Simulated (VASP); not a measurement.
Sr2AlO:

```
Sr Al O
1.0
     4.80589    0.00000    0.00000
    -2.40294    4.16202    0.00000
     0.00000    0.00000    8.47843
Sr Al O
4 2 2
Direct
  0.33333 0.66667 0.00000
  0.66667 0.33333 0.00000
  0.00000 0.00000 0.50000
  0.00000 0.00000 0.00000
  0.33333 0.66667 0.50000
  0.66667 0.33333 0.50000
  0.00000 0.00000 0.23789
  0.00000 0.00000 0.76211
```

The cell was generated, and may not be a known phase.

```yaml
Program: VASP 6.6.1
Task: relaxation of cell and atoms
Functional: PBE
Potentials_or_basis: VASP PAW PBE potentials, release 64 (Sr_sv, Al, O)
Cutoff: 600 eV
k_mesh: 6 × 6 × 2
Occupations: gaussian, width 0.1 eV
Spin: no spin polarisation
```

At the start: pressure 27.1 GPa; volume 21.20 Å³/atom.

Question: Where does the relaxation end?

Answer: Over 10 steps the energy falls by 1005.8 meV/atom and the volume is 38.10 Å³/atom (+79.7 %); space group P6/mmm (No. 191, to 0.1 Å) before and after.

The path:
```tsv
step	energy change (eV)	largest force (eV/Å)	pressure (GPa)	volume (Å³)
1	0.0000	2.2379	27.12	169.59
2	-7.1744	0.8242	0.92	273.41
3	-7.2535	0.8681	0.01	285.77
4	-7.2102	0.9065	-1.52	311.59
5	-7.2664	0.8938	-0.68	296.81
6	-8.0213	0.4367	0.11	300.92
7	-8.0392	0.2916	0.27	301.36
8	-8.0393	0.2692	0.31	301.42
9	-8.0462	0.0489	0.04	304.96
10	-8.0462	0.0351	0.06	304.81
```

Final structure:
```yaml
crystal:
  lattice:
    - [6.26955, 0.00000, 0.00000]
    - [-3.13478, 5.42959, 0.00000]
    - [0.00000, 0.00000, 8.95407]
  atoms:
    - { symbol: Sr, position: [0.33333, 0.66667, 0.00000] }
    - { symbol: Sr, position: [0.66667, 0.33333, 0.00000] }
    - { symbol: Sr, position: [0.00000, 0.00000, 0.50000] }
    - { symbol: Sr, position: [0.00000, 0.00000, 0.00000] }
    - { symbol: Al, position: [0.33333, 0.66667, 0.50000] }
    - { symbol: Al, position: [0.66667, 0.33333, 0.50000] }
    - { symbol: O, position: [0.00000, 0.00000, 0.24669] }
    - { symbol: O, position: [0.00000, 0.00000, 0.75331] }
```

Caveat: the k points lie up to 0.35 Å⁻¹ apart in the final cell; the volume moved by over 15 % at a fixed basis, so the end points are rough.

Time and hardware: the PBE cell relaxation behind this (8 atoms in its input) took 9.2 min of wall time on one MPI rank of Intel Xeon 6975P-C (Granite Rapids). Command: `mpirun -np 1 vasp_std > vasp.out`. The host was shared with other jobs.
